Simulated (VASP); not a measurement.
Write the native input for VASP 6.6.1 that does the following.

* Task: relaxation of the atoms
* Functional: PBE
* Potentials or basis: VASP PAW PBE potentials, release 64 (Mo_sv, H)
* Cutoff: 520 eV
* k mesh: 3 × 3 × 3
* Occupations: gaussian, width 0.15 eV
* Spin: no spin polarisation
* Dipole correction: no
* Further INCAR settings: LREAL = Auto; ALGO = Normal; EDIFF = 1e-07; IBRION = 2; EDIFFG = -0.03; NSW = 80

The structure of Mo16H (a cell with a defect) lies in POSCAR:

```
Mo16H
1.0
    6.3000000000      0.0000000000      0.0000000000
    0.0000000000      6.3000000000      0.0000000000
    0.0000000000      0.0000000000      6.3000000000
Mo H
16 1
Direct
    0.0000000000      0.0000000000      0.0000000000
    0.5000000000      0.0000000000      0.0000000000
    0.0000000000      0.5000000000      0.0000000000
    0.0000000000      0.0000000000      0.5000000000
    0.2500000000      0.2500000000      0.2500000000
    0.5000000000      0.5000000000      0.0000000000
    0.5000000000      0.0000000000      0.5000000000
    0.7500000000      0.2500000000      0.2500000000
    0.0000000000      0.5000000000      0.5000000000
    0.2500000000      0.7500000000      0.2500000000
    0.2500000000      0.2500000000      0.7500000000
    0.5000000000      0.5000000000      0.5000000000
    0.7500000000      0.7500000000      0.2500000000
    0.7500000000      0.2500000000      0.7500000000
    0.2500000000      0.7500000000      0.7500000000
    0.7500000000      0.7500000000      0.7500000000
    0.3862143800      0.2490355300      0.0006705300
```

These files were run (other wordings do the same):

INCAR

```
ALGO     = Normal         # electronic algorithm
EDIFF    = 1E-7           # SCF threshold, eV
EDIFFG   = -0.03          # ionic threshold
ENCUT    = 520            # plane-wave cutoff, eV
GGA      = PE             # functional
IBRION   = 2              # ionic algorithm
ISIF     = 2              # what is computed and relaxed
ISMEAR   = 0              # smearing method
KPAR     = 4            
LASPH    = True           # aspherical terms in the spheres
LCHARG   = False          # write CHGCAR
LREAL    = Auto         
LWAVE    = False          # write WAVECAR
NELM     = 60             # most SCF steps
NSW      = 80             # ionic steps
PREC     = Accurate       # precision mode
SIGMA    = 0.15           # smearing width, eV
```

KPOINTS

```
k-points
0
Gamma
  3 3 3
```

Potentials or basis: VASP PAW PBE potentials, release 64 (Mo_sv, H).

Command:

```console
$ cat potpaw_PBE.64/Mo_sv/POTCAR potpaw_PBE.64/H/POTCAR > POTCAR
$ mpirun -np 4 vasp_std > vasp.out
```

It gave:

```json
{
  "Energy gained by relaxing": "16.2 meV/atom",
  "Ionic steps": "10",
  "Pressure after relaxing": "6.5 GPa",
  "Largest force after relaxing": "0.025 eV/Å",
  "Band gap on the k mesh": "zero (an odd number of electrons rules out a gap without spin polarisation)"
}
```

Wall time 18 min on 4 MPI ranks on Intel(R) Xeon(R) Platinum 8488C (Sapphire Rapids), on a shared host, peak memory 0.52 GiB a rank.
